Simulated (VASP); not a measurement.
# ZnO2 (R-3) in VASP: a series of runs

The runs below take ZnO2 through single point, with LDA.

Everything below comes from runs of VASP 6.6.1. Logs are shortened: lines on timing, memory, paths and dates and some standing lists are left out, and cuts for length are marked.

### 1 The cell of the first run

It takes space group R-3 (No. 148, trigonal). The conventional cell has a = 6.392 Å, b = 6.392 Å, c = 9.391 Å, α = 90.00°, β = 90.00°, γ = 120.00°. Zn (site symmetry -1) has 6 O at 1.99 to 2.20 Å within 2.6 Å. Within 2.7 Å of Zn (site symmetry -3) lie 6 O at 2.07 Å. O (site symmetry 1) has 1 O at 1.40 Å within 1.9 Å. O (site symmetry 3) has 1 O at 1.65 Å and 3 Zn at 1.99 Å within 2.2 Å.

### 2 Single point, LDA (9.23 Å³/atom)

INCAR

```
PREC = Accurate ; ENCUT = 600
EDIFF = 1E-6 ; ISMEAR = 0
SIGMA = 0.05 ; LREAL = False
LASPH = True ; NELM = 120
ALGO = Normal ; ISIF = 2
LWAVE = False ; LCHARG = False
GGA = CA ; NBANDS = 60
GGA_COMPAT = False
```

KPOINTS

```
Automatic mesh
0
Gamma
  6 6 6
```

POSCAR

```
ZnO2
1.0
    4.8203580691      0.3007074230      0.3007074230
    0.3007074230      4.8203580691      0.3007074230
    0.3007074230      0.3007074230      4.8203580691
Zn O
4 8
Direct
    0.0000000000      0.5000000000      0.5000000000
    0.5000000000      0.5000000000      0.0000000000
    0.5000000000      0.0000000000      0.5000000000
    0.0000000000      0.0000000000      0.0000000000
    0.4124106084      0.0875893916      0.9124106084
    0.0875893916      0.9124106084      0.4124106084
    0.9124106084      0.4124106084      0.0875893916
    0.5875893916      0.5875893916      0.5875893916
    0.4124106084      0.4124106084      0.4124106084
    0.0875893916      0.5875893916      0.9124106084
    0.9124106084      0.0875893916      0.5875893916
    0.5875893916      0.9124106084      0.0875893916
```

Potentials or basis: VASP PAW LDA potentials, release 64 (Zn, O).

On the command line:

```sh
$ cat potpaw_LDA.64/Zn/POTCAR potpaw_LDA.64/O/POTCAR > POTCAR
$ mpirun -np 1 vasp_std > vasp.out
```

OUTCAR:

```text
PREC = Accurate
   ENCUT = 600
   EDIFF = 1E-6
   ISMEAR = 0
   LREAL = False
   LASPH = True
   NELM = 120
   ISIF = 2
   GGA = CA

 ion  position               nearest neighbor table
   1  0.000  0.500  0.500-   8 1.99   9 1.99   6 2.07  11 2.07  10 2.20   7 2.20
   2  0.500  0.500  0.000-   8 1.99   9 1.99   7 2.07  10 2.07   5 2.20  12 2.20
   3  0.500  0.000  0.500-   8 1.99   9 1.99   5 2.07  12 2.07  11 2.20   6 2.20
   4  0.000  0.000  0.000-   5 2.07   6 2.07   7 2.07  10 2.07  11 2.07  12 2.07
   5  0.412  0.088  0.912-  12 1.40   4 2.07   3 2.07   2 2.20
   6  0.088  0.912  0.412-  11 1.40   4 2.07   1 2.07   3 2.20
   7  0.912  0.412  0.088-  10 1.40   4 2.07   2 2.07   1 2.20
   8  0.588  0.588  0.588-   9 1.65   2 1.99   3 1.99   1 1.99
   9  0.412  0.412  0.412-   8 1.65   2 1.99   3 1.99   1 1.99
  10  0.088  0.588  0.912-   7 1.40   4 2.07   2 2.07   1 2.20
  11  0.912  0.088  0.588-   6 1.40   4 2.07   1 2.07   3 2.20
  12  0.588  0.912  0.088-   5 1.40   4 2.07   3 2.07   2 2.20

  LATTYP: Found a trigonal (rhomboedric) cell.
 ALAT       =     4.8390806795
 COS(alpha) =     0.1276635746

  Lattice vectors:

 A1 = (   4.8203580691,   0.3007074230,   0.3007074230)
 A2 = (   0.3007074230,   4.8203580691,   0.3007074230)
 A3 = (   0.3007074230,   0.3007074230,   4.8203580691)

Analysis of symmetry for initial positions (statically):
=====================================================================
 Subroutine PRICEL returns:
 Original cell was already a primitive cell.

 Routine SETGRP: Setting up the symmetry group for a
 trigonal (rhombohedral) supercell.

 Subroutine GETGRP returns: Found  6 space group operations
 (whereof  6 operations were pure point group operations)
 out of a pool of 12 trial point group operations.

The static configuration has the point symmetry S_6 .

Analysis of symmetry for dynamics (positions and initial velocities):
=====================================================================
 Subroutine PRICEL returns:
 Original cell was already a primitive cell.

 Routine SETGRP: Setting up the symmetry group for a
 trigonal (rhombohedral) supercell.

 Subroutine GETGRP returns: Found  6 space group operations
 (whereof  6 operations were pure point group operations)
 out of a pool of 12 trial point group operations.

The dynamic configuration has the point symmetry S_6 .

 Subroutine INISYM returns: Found  6 space group operations
 (whereof  6 operations are pure point group operations),
 and found     1 'primitive' translations

----------------------------------------------------------------------------------------

                                     Primitive cell

  volume of cell :     110.7519

  direct lattice vectors                    reciprocal lattice vectors
     4.820358069  0.300707423  0.300707423     0.208984530 -0.012271509 -0.012271509
     0.300707423  4.820358069  0.300707423    -0.012271509  0.208984530 -0.012271509
     0.300707423  0.300707423  4.820358069    -0.012271509 -0.012271509  0.208984530

  length of vectors
     4.839080680  4.839080680  4.839080680     0.209703872  0.209703872  0.209703872

  position of ions in fractional coordinates (direct lattice)
     0.000000000  0.500000000  0.500000000
     0.500000000  0.500000000  0.000000000
     0.500000000  0.000000000  0.500000000
     0.000000000  0.000000000  0.000000000
     0.412410608  0.087589392  0.912410608
     0.087589392  0.912410608  0.412410608
     0.912410608  0.412410608  0.087589392
     0.587589392  0.587589392  0.587589392
     0.412410608  0.412410608  0.412410608
     0.087589392  0.587589392  0.912410608
     0.912410608  0.087589392  0.587589392
     0.587589392  0.912410608  0.087589392

  ion indices of the primitive-cell ions
   primitive index   ion index
                 1           1
                 2           2
                 3           3
                 4           4
                 5           5
                 6           6
                 7           7
                 8           8
                 9           9
                10          10
                11          11
                12          12

----------------------------------------------------------------------------------------

 KPOINTS: Automatic mesh

Automatic generation of k-mesh.
 Grid dimensions read from file:
 generate k-points for:    6    6    6

 Generating k-lattice:

  Cartesian coordinates                     Fractional coordinates (reciprocal lattice)
     0.034830755 -0.002045251 -0.002045251     0.166666667  0.000000000  0.000000000
    -0.002045251  0.034830755 -0.002045251     0.000000000  0.166666667  0.000000000
    -0.002045251 -0.002045251  0.034830755     0.000000000  0.000000000  0.166666667

  Length of vectors
     0.034950645  0.034950645  0.034950645

  Shift w.r.t. Gamma in fractional coordinates (k-lattice)
     0.000000000  0.000000000  0.000000000

 Subroutine IBZKPT returns following result:
 ===========================================

 Found     40 irreducible k-points:

 Following reciprocal coordinates:
            Coordinates               Weight
  0.000000  0.000000  0.000000      1.000000
  0.166667 -0.000000 -0.000000      6.000000
  0.333333 -0.000000 -0.000000      6.000000
  0.500000 -0.000000 -0.000000      3.000000
  0.166667  0.166667 -0.000000      6.000000
  0.333333  0.166667 -0.000000      6.000000
[... 16 lines left out ...]
  0.333333  0.333333  0.166667      6.000000
  0.500000  0.333333  0.166667      6.000000
 [... further k-points ...]
   k-points           NKPTS =     40   k-points in BZ     NKDIM =     40   number of bands    NBANDS=     60
   number of dos      NEDOS =    301   number of ions     NIONS =     12
   total plane-waves  NPLWV =  64000
   dimension x,y,z NGX =    40 NGY =   40 NGZ =   40
   dimension x,y,z NGXF=    80 NGYF=   80 NGZF=   80
   ions per type =               4   8
   NGX,Y,Z   is equivalent  to a cutoff of  13.74, 13.74, 13.74 a.u.
   NGXF,Y,Z  is equivalent  to a cutoff of  27.48, 27.48, 27.48 a.u.
 SYSTEM =  unknown system
   PREC   = accura    normal or accurate (medium, high low for compatibility)
   ISTART =      0    job   : 0-new  1-cont  2-samecut
   ICHARG =      2    charge: 1-file 2-atom 10-const
   ISPIN  =      1    spin polarized calculation?
   LNONCOLLINEAR =      F non collinear calculations
   LSORBIT =      F    spin-orbit coupling
   LASPH  =      T    aspherical Exc in radial PAW
   ENCUT  =  600.0 eV  44.10 Ry    6.64 a.u.   9.66  9.66  9.66*2*pi/ulx,y,z
   NELM   =    120;   NELMIN=  2; NELMDL= -5     # of ELM steps
   EDIFF  = 0.1E-05   stopping-criterion for ELM
   LREAL  =      F    real-space projection
   EDIFFG = 0.1E-04   stopping-criterion for IOM
   NSW    =      0    number of steps for IOM
   IBRION =     -1    ionic relax: 0-MD 1-quasi-New 2-CG
   NFREE  =      0    steps in history (QN), initial steepest desc. (CG)
   ISIF   =      2    stress and relaxation
   ISYM   =      2    0-nonsym 1-usesym 2-fastsym
   POTIM  = 0.5000    time-step for ionic-motion
   TEBEG  =    0.0;   TEEND  =   0.0 temperature during run
   PSTRESS=    0.0 pullay stress
   NELECT =      96.0000    total number of electrons
   NUPDOWN=      -1.0000    fix difference up-down
   EMIN   =  10.00;   EMAX   =-10.00  energy-range for DOS
   EFERMI =   0.00;   METHOD = LEGACY
   ISMEAR =     0;   SIGMA  =   0.05  broadening in eV -4-tet -1-fermi 0-gaus
   EFERMI_NEDOS =   21; number of points for ismear=-14 and -15
   IALGO  =     38    algorithm
   IMIX   =      4    mixing-type and parameters
     AMIX     =   0.40;   BMIX     =  1.00
     AMIX_MAG =   1.60;   BMIX_MAG =  1.00
  volume/ion in A,a.u.               =       9.23        62.28
  Fermi-wavevector in a.u.,A,eV,Ry     =   1.560923  2.949717 33.150343  2.436481
  Thomas-Fermi vector in A             =   2.664064
   LORBIT       =      0    0 simple, 1 ext, 2 COOP (PROOUT), +10 PAW based schemes
   GGA     = CA    functional components
   LHFCALC =     F    Hartree Fock is set to
   AEXX    =    0.0000 exact exchange contribution
   IVDW    =     0    specifies the selected vdW correction
   LEPSILON=     F    determine dielectric tensor
   LRPA    =     F    only Hartree local field effects (RPA)
 non-spin polarized calculation
 Gauss-broadening in eV      SIGMA  =   0.05
  energy-cutoff  :      600.00
  volume of cell :      110.75
 maximum number of plane-waves:      3721
 NGX is ok and might be reduce to    40
   NGX = 19   NGY = 19   NGZ = 19

 number of electron      96.0000039 magnetization

 Free energy of the ion-electron system (eV)
  ---------------------------------------------------
  ext. energy  EPLUGINS =         0.00000000
  ---------------------------------------------------
  free energy    TOTEN  =       -61.09410058 eV

  energy without entropy =      -61.09127607  energy(sigma->0) =      -61.09268833

 E-fermi :   3.6220     XC(G=0): -12.4931

 val. band max:        3.6185760509   @ k =   0.3333  -0.0000  -0.0000
 cond. band min:       3.6414875069   @ k =   0.3333   0.3333   0.1667
 fundamental gap:      0.0229114560
 Fermi energy:         3.6220407857

 k-point     1 :       0.0000    0.0000    0.0000
  band No.  band energies     occupation
      1     -19.8170      2.00000
      2     -19.1526      2.00000
      3     -19.1526      2.00000
      4     -17.5539      2.00000
      5     -13.7759      2.00000
      6     -11.9599      2.00000
[... 52 lines left out ...]
     59      13.2684      0.00000
     60      14.3360      0.00000

 k-point     2 :       0.1667   -0.0000   -0.0000
  band No.  band energies     occupation
      1     -19.7704      2.00000
      2     -19.1853      2.00000
      3     -19.1472      2.00000
      4     -17.5563      2.00000
      5     -13.8042      2.00000
      6     -11.9646      2.00000
[... 1383 lines left out ...]
      4     -17.5245      2.00000
      5     -14.0297      2.00000
      6     -12.0417      2.00000
[... 52 lines left out ...]
     59      12.0507      0.00000
     60      13.1941      0.00000

 [... further k-points ...]

------------------------ aborting loop because EDIFF is reached ----------------------------------------

  FORCE on cell =-STRESS in cart. coord.  units (eV):
  Direction    XX          YY          ZZ          XY          YZ          ZX
  --------------------------------------------------------------------------------------
  -------------------------------------------------------------------------------------
  Total        2.2627081      2.2627081      2.2627081     -8.2460386     -8.2460386     -8.2460386
  in kB       32.7331692     32.7331692     32.7331692   -119.2902334   -119.2902334   -119.2902334
  external PRESSURE =      32.7331692 kB  Pullay stress =       0.0000000 kB

 VOLUME and BASIS-vectors are now :
 -----------------------------------------------------------------------------
  energy-cutoff  :      600.00
  volume of cell :      110.75
      direct lattice vectors                 reciprocal lattice vectors
     4.820358069  0.300707423  0.300707423     0.208984530 -0.012271509 -0.012271509
     0.300707423  4.820358069  0.300707423    -0.012271509  0.208984530 -0.012271509
     0.300707423  0.300707423  4.820358069    -0.012271509 -0.012271509  0.208984530

 POSITION                                       TOTAL-FORCE (eV/Angst)
 -----------------------------------------------------------------------------------
      0.30071      2.56053      2.56053        -0.000000     -0.000000      0.000000
      2.56053      2.56053      0.30071        -0.000000     -0.000000      0.000000
      2.56053      0.30071      2.56053        -0.000000     -0.000000      0.000000
      0.00000      0.00000      0.00000        -0.000000     -0.000000     -0.000000
      2.28867      0.82060      4.54850        -0.890218      1.231078     -0.963871
      0.82060      4.54850      2.28867         1.231078     -0.963871     -0.890218
      4.54850      2.28867      0.82060        -0.963871     -0.890218      1.231078
      3.18578      3.18578      3.18578        -0.660186     -0.660186     -0.660186
      2.23600      2.23600      2.23600         0.660186      0.660186      0.660186
      0.87327      3.13310      4.60118         0.963871      0.890218     -1.231078
      4.60118      0.87327      3.13310        -1.231078      0.963871      0.890218
      3.13310      4.60118      0.87327         0.890218     -1.231078      0.963871
 -----------------------------------------------------------------------------------
    total drift:                                0.000000      0.000000     -0.000000

  FREE ENERGIE OF THE ION-ELECTRON SYSTEM (eV)
  ---------------------------------------------------
  free  energy   TOTEN  =       -61.0941005811 eV

  energy  without entropy=      -61.0912760694  energy(sigma->0) =      -61.09268833
```

Run time: 5.8 min. Hardware: 1 thread of Oxide Virtual Turin-like, shared host; peak memory 0.31 GiB.

Results:

* Free energy: -61.0941 eV
* Pressure: 3.3 GPa
* Largest force: 1.799 eV/Å
* Band gap on the k mesh: zero (bands 48 and 49 overlap by 0.20 eV)

Forces on the atoms (eV/Å):
```
Zn   0.000  0.000  0.000
Zn   0.000  0.000  0.000
Zn   0.000  0.000  0.000
Zn   0.000  0.000  0.000
O   -0.890  1.231 -0.964
O    1.231 -0.964 -0.890
O   -0.964 -0.890  1.231
O   -0.660 -0.660 -0.660
O    0.660  0.660  0.660
O    0.964  0.890 -1.231
O   -1.231  0.964  0.890
O    0.890 -1.231  0.964
```

Levels at points of the mesh, in eV from the Fermi level:
| k point | band 44 | band 45 | band 46 | band 47 | band 48 | band 49 | band 50 | band 51 | band 52 | band 53 |
| --- | --- | --- | --- | --- | --- | --- | --- | --- | --- | --- |
| (0.00, 0.00, 0.00) | -0.53 | -0.53 | -0.49 | 0.07 | 0.07 | 0.23 | 2.70 | 4.16 | 4.16 | 4.39 |
| (0.50, 0.00, 0.00) | -1.63 | -1.55 | -1.20 | -0.49 | -0.03 | 0.09 | 2.96 | 3.48 | 4.28 | 5.32 |
| (0.50, 0.50, 0.00) | -1.69 | -1.50 | -1.39 | -1.17 | -1.09 | 0.27 | 3.40 | 3.41 | 3.93 | 5.43 |
| (0.50, 0.50, 0.50) | -2.21 | -2.21 | -1.96 | -1.61 | -1.61 | 0.72 | 3.82 | 4.69 | 4.69 | 5.74 |

Caveat: the cell stands under pressure; semilocal functionals underestimate gaps, and a narrow one can read as zero; forces of over 1 eV/Å act on the atoms, so gaps and moduli don't describe the material at rest.

### 3 Single point, LDA (9.41 Å³/atom)

This run uses another cell than the first one, of 9.41 Å³/atom.

INCAR

```
SYSTEM = ZnO2
PREC = Accurate
ENCUT = 600
EDIFF = 1E-6
ISMEAR = 0
SIGMA = 0.05
LREAL = .FALSE.
LASPH = .TRUE.
NELM = 120
ALGO = Normal
ISIF = 2
LWAVE = .FALSE.
LCHARG = .FALSE.
NBANDS = 60
GGA_COMPAT = .FALSE.
```

KPOINTS

```
regular mesh
0
G
  6 6 6
  0 0 0
```

POSCAR, as its differences from that of step 2:

```diff
@@ -2,5 +2,5 @@
 1.0
-    4.8203580691      0.3007074230      0.3007074230
-    0.3007074230      4.8203580691      0.3007074230
-    0.3007074230      0.3007074230      4.8203580691
+    4.8522975849      0.3026998993      0.3026998993
+    0.3026998993      4.8522975849      0.3026998993
+    0.3026998993      0.3026998993      4.8522975849
 Zn O
```

Potentials or basis: VASP PAW LDA potentials, release 64 (Zn, O).

On the command line:

```sh
$ cat potpaw_LDA.64/Zn/POTCAR potpaw_LDA.64/O/POTCAR > POTCAR
$ mpirun -np 1 vasp_std > vasp.out
```

OUTCAR:

```text
SYSTEM = ZnO2
   PREC = Accurate
   ENCUT = 600
   EDIFF = 1E-6
   ISMEAR = 0
   LREAL = .FALSE.
   LASPH = .TRUE.
   NELM = 120
   ISIF = 2

 ion  position               nearest neighbor table
   1  0.000  0.500  0.500-   8 2.00   9 2.00   6 2.09  11 2.09  10 2.21   7 2.21
   2  0.500  0.500  0.000-   8 2.00   9 2.00   7 2.09  10 2.09   5 2.21  12 2.21
   3  0.500  0.000  0.500-   8 2.00   9 2.00   5 2.09  12 2.09  11 2.21   6 2.21
   4  0.000  0.000  0.000-   5 2.09   6 2.09   7 2.09  10 2.09  11 2.09  12 2.09
   5  0.412  0.088  0.912-  12 1.41   4 2.09   3 2.09   2 2.21
   6  0.088  0.912  0.412-  11 1.41   4 2.09   1 2.09   3 2.21
[... 1744 lines left out ...]
  energy-cutoff  :      600.00
  volume of cell :      112.97
      direct lattice vectors                 reciprocal lattice vectors
     4.852297585  0.302699899  0.302699899     0.207608921 -0.012190733 -0.012190733
     0.302699899  4.852297585  0.302699899    -0.012190733  0.207608921 -0.012190733
     0.302699899  0.302699899  4.852297585    -0.012190733 -0.012190733  0.207608921

 POSITION                                       TOTAL-FORCE (eV/Angst)
 -----------------------------------------------------------------------------------
      0.30270      2.57750      2.57750         0.000000      0.000000      0.000000
      2.57750      2.57750      0.30270         0.000000     -0.000000      0.000000
      2.57750      0.30270      2.57750         0.000000      0.000000      0.000000
      0.00000      0.00000      0.00000         0.000000      0.000000      0.000000
      2.30384      0.82603      4.57864        -0.762935      1.074032     -0.838063
      0.82603      4.57864      2.30384         1.074032     -0.838063     -0.762935
      4.57864      2.30384      0.82603        -0.838063     -0.762935      1.074032
      3.20689      3.20689      3.20689        -0.627970     -0.627970     -0.627970
      2.25081      2.25081      2.25081         0.627970      0.627970      0.627970
      0.87906      3.15386      4.63166         0.838063      0.762935     -1.074032
      4.63166      0.87906      3.15386        -1.074032      0.838063      0.762935
      3.15386      4.63166      0.87906         0.762935     -1.074032      0.838063
 -----------------------------------------------------------------------------------
    total drift:                                0.000000      0.000000     -0.000000

  FREE ENERGIE OF THE ION-ELECTRON SYSTEM (eV)
  ---------------------------------------------------
  free  energy   TOTEN  =       -61.1208588853 eV

  energy  without entropy=      -61.1178886218  energy(sigma->0) =      -61.11937375
```

It took 6.9 min on 1 thread of Oxide Virtual Turin-like, shared host; peak memory 0.32 GiB.

What came out:

- Free energy: -61.1209 eV
- Pressure: -0.5 GPa
- Largest force: 1.561 eV/Å
- Band gap on the k mesh: zero (bands 48 and 49 overlap by 0.21 eV)

Forces on the atoms (eV/Å):
```
Zn   0.000  0.000  0.000
Zn   0.000  0.000  0.000
Zn   0.000  0.000  0.000
Zn   0.000  0.000  0.000
O   -0.763  1.074 -0.838
O    1.074 -0.838 -0.763
O   -0.838 -0.763  1.074
O   -0.628 -0.628 -0.628
O    0.628  0.628  0.628
O    0.838  0.763 -1.074
O   -1.074  0.838  0.763
O    0.763 -1.074  0.838
```

Caveat: semilocal functionals underestimate gaps, and a narrow one can read as zero; forces of over 1 eV/Å act on the atoms, so gaps and moduli don't describe the material at rest.

The gap in the log of VASP goes by the Fermi energy; the results here count the filled bands.